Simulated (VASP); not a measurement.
Fe: single point with LDA

Crystal: Fe.

```
Fe
1.0
     3.77347    0.00000    0.00000
    -1.88673    3.26792    0.00000
     0.00000    0.00000    2.37118
Fe
3
Direct
  0.00000 0.00000 0.00000
  0.33333 0.66667 0.50000
  0.66667 0.33333 0.50000
```

This isn't the form of Fe at room conditions, which is bcc.

```yaml
Program: VASP 6.6.1
Task: single point
Functional: LDA
Potentials_or_basis: VASP PAW LDA potentials, release 64 (Fe)
Cutoff: 520 eV
k_mesh: 9 × 9 × 13
Occupations: fermi-dirac, width 0.1 eV
Spin: no spin polarisation
Dipole_correction: no
Further_INCAR_settings: ALGO = Normal; EDIFF = 1e-07; NBANDS = 19
```

* Pressure: -0.5 GPa
* Band gap on the k mesh: zero (bands 12 and 13 overlap by 1.56 eV)

Stress tensor (GPa, compression positive):
```
-0.57  0.00  0.00
 0.00 -0.57  0.00
 0.00  0.00 -0.28
```

Levels at points of the mesh, in eV from the Fermi level:
```csv
k point,band 8,band 9,band 10,band 11,band 12,band 13,band 14,band 15,band 16,band 17
"(0.00, 0.00, 0.00)",-1.95,-1.47,-1.47,-0.96,-0.96,-0.87,-0.87,1.05,1.05,8.40
```

Run time: 65 s on 1 thread of Intel Xeon 8259CL, with other jobs on the host, peak memory 0.15 GiB.

Caveat: the run has no spin polarisation. Spin polarisation is off, so any magnetic state and its effect on volume and gap are missing.
